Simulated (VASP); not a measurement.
Input of a VASP 6.6.1 run:

File INCAR:

```
ALGO = Normal
EDIFF = 1E-6
ENCUT = 500
GGA = PE
GGA_COMPAT = False
ISIF = 2
ISMEAR = 0
LASPH = True
LCHARG = False
LREAL = False
LWAVE = False
NBANDS = 11
NELM = 120
PREC = Accurate
SIGMA = 0.1
```

Contents of KPOINTS:

```
k-points
0
Gamma
  8 8 8
```

File POSCAR:

```
Pt
1.0
    0.0000000000      1.7555491374      1.7555491374
    1.7555491374      0.0000000000      1.7555491374
    1.7555491374      1.7555491374      0.0000000000
Pt
1
Direct
    0.0000000000      0.0000000000      0.0000000000
```

Potentials or basis: VASP PAW PBE potentials, release 64 (Pt).

The run is started by

```bash
$ cat potpaw_PBE.64/Pt/POTCAR > POTCAR
$ mpirun -np 1 vasp_std > vasp.out
```

Task: What does it give for the band gap on the k mesh?

Result: Zero (bands 5 and 6 overlap by 3.97 eV).

Task: Estimate the pressure.

Result: 241.9 GPa.

Caveat: the k points lie up to 0.39 Å⁻¹ apart, too coarse for converged energies and pressures of a metal; spin-orbit coupling is left out, which moves the levels of the heavy elements.

Time and hardware: the PBE single point behind this needed 5.9 s (wall time) on one MPI rank of Intel Xeon 8481C. The host was shared with other jobs, which can slow a run.
